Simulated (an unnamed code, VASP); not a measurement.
## C25O: VASP beside the unnamed code

```
CELL_PARAMETERS angstrom
5.05093 0.00000 0.00000
-2.52547 4.37424 0.00000
0.00000 0.00000 24.36757
ATOMIC_POSITIONS crystal
C 0.16667 0.33333 0.16415
C 0.16667 0.83333 0.16415
C 0.66667 0.33333 0.16415
C 0.66667 0.83333 0.16415
C 0.00000 0.00000 0.18531
C 0.00000 0.50000 0.18531
C 0.50000 0.00000 0.18531
C 0.50000 0.50000 0.18531
C 0.00000 0.00000 0.24877
C 0.00000 0.50000 0.24877
C 0.50000 0.00000 0.24877
C 0.50000 0.50000 0.24877
C 0.33333 0.16667 0.26260
C 0.33333 0.66667 0.26260
C 0.83333 0.16667 0.26260
C 0.83333 0.66667 0.26260
C 0.33333 0.16667 0.42546
C 0.33333 0.66667 0.42546
C 0.83333 0.16667 0.42546
C 0.83333 0.66667 0.42546
C 0.16667 0.33333 0.42547
C 0.16667 0.83333 0.42547
C 0.66667 0.33333 0.42547
C 0.66667 0.83333 0.42547
C 0.66667 0.83333 0.48990
O 0.79926 0.89963 0.53112
```

Alike in both runs: task single point; functional PBE; k mesh 6 × 6 × 1; occupations gaussian, width 0.05 eV; no spin polarisation.

|  | VASP | unnamed code |
| --- | --- | --- |
| version | VASP 6.6.1 | unnamed code |
| potentials or method | VASP PAW PBE potentials, release 64 (C, O) | scalar-relativistic, plane waves, PAW |
| plane-wave cutoff (eV) | 520 | 420 |
| valence electrons in the cell | 106 | 106 |

```csv
,VASP,unnamed code,unnamed code less VASP
gap on the k mesh at the Fermi level (eV),none,none,-
rms of the force components (eV/Å),2.281,2.283,+0.0018
```

Atom by atom the forces differ by 0.126 eV/Å (rms over components). A gap of «none» marks a metal or a gap that the smearing closes. With one functional, cell and mesh, what is left measures potentials, basis and numerics.

Noted on VASP's run: the standard files for N, O and F lose accuracy on very short bonds.

Time and hardware:

- unnamed code: 60 s of wall time on 2 threads of an Arm Neoverse N1, started by `dft run input.yaml --threads 2 --pin off --max-ram 6144MiB --backend cpu --events-out ev --progress --plain --runs-dir out`.

Each time is that of a single run on a host shared with other jobs, which can slow it. A time includes anything else that the run computed. The unnamed code was a development build. These times show the scale of the cost.
